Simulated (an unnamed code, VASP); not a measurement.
## One calculation of Zn, two programs

INCAR

```
SYSTEM = Zn
PREC = Accurate
ENCUT = 600
EDIFF = 1E-6
ISMEAR = -1
SIGMA = 0.1
LREAL = .False.
LASPH = .True.
NELM = 80
ALGO = Normal
ISIF = 3
LWAVE = .False.
LCHARG = .False.
GGA = CA
IBRION = 2
NSW = 80
EDIFFG = -0.01
```

KPOINTS

```
Automatic mesh
0
Gamma
  13 13 4
  0 0 0
```

Contents of POSCAR:

```
Zn
1.0
    2.7811174557      0.0000000000      0.0000000000
   -1.3905587278      2.4085183675      0.0000000000
    0.0000000000      0.0000000000      9.0831296103
Zn
4
Direct
    0.0000000000      0.0000000000      0.0000000000
    0.0000000000      0.0000000000      0.5000000000
    0.3333333333      0.6666666667      0.2500000000
    0.6666666667      0.3333333333      0.7500000000
```

Input for the unnamed code:

```yaml
crystal:
  lattice:
    - [2.7811174557, 0.0, 0.0]
    - [-1.3905587278, 2.4085183675, 0.0]
    - [0.0, 0.0, 9.0831296103]
  atoms:
    - { symbol: Zn, position: [0.0, 0.0, 0.0] }
    - { symbol: Zn, position: [0.0, 0.0, 0.5] }
    - { symbol: Zn, position: [0.3333333333, 0.6666666667, 0.25] }
    - { symbol: Zn, position: [0.6666666667, 0.3333333333, 0.75] }
hamiltonian:
  xc: lda
  pseudopotentials:
    kind: paw
    paw:
      Zn: "pseudopotentials/Zn.paw"
basis:
  ecutwfc: 420
  fft_grid_basis: typed
kpoints:
  mp_grid: { grid: [13, 13, 4], shift: [0, 0, 0] }
magnetization:
  spin_polarized: false
scf:
  occupations: { method: fermi_dirac, width: 0.1 }
relax:
  max_steps: 60
  f_tol: 0.01
  cell: {}
```

Alike in both runs: task relaxation of cell and atoms; functional LDA; k mesh 13 × 13 × 4; occupations fermi-dirac, width 0.1 eV; no spin polarisation.

|  | VASP | unnamed code |
| --- | --- | --- |
| version | VASP 6.6.1 | unnamed code |
| potentials or method | VASP PAW LDA potentials, release 64 (Zn) | plane waves (420 eV) with PAW, scalar-relativistic |
| plane-wave cutoff (eV) | 600 | 420 |
| valence electrons in the cell | 48 | 48 |

VASP gave:

```
relaxed volume (Å³/atom)                                                      : 13.69
relaxed length of the cell vector where the two differ most in proportion (Å) : 2.573
```

Task: What did the unnamed code give for the same quantities?

Result: Relaxed volume (Å³/atom): 13.61; relaxed length of the cell vector where the two differ most in proportion (Å): 2.567.

The unnamed code warns that its potentials were made for another functional, while VASP's fit it. LDA's correlation is that of Perdew and Zunger in VASP and of Perdew and Wang (1992) in the unnamed code.

Time and hardware:

|  | unnamed code | VASP |
| --- | --- | --- |
| wall time | 21 s | not given |
| run on | 2 threads | 1 core |
| processor | Intel Xeon 6975P-C (Granite Rapids) | Intel Xeon 6975P-C (Granite Rapids) |
| launch command | `dft run input.yaml --threads 2 --pin off --max-ram 5120MiB --backend cpu --events-out ev --progress --plain --runs-dir out` | `mpirun -np 1 vasp_std > vasp.out` |

Each time is that of a single run on a shared host, so it is rough. The unnamed code's time covers its whole relaxation, of 10 steps. The unnamed code was a development build.
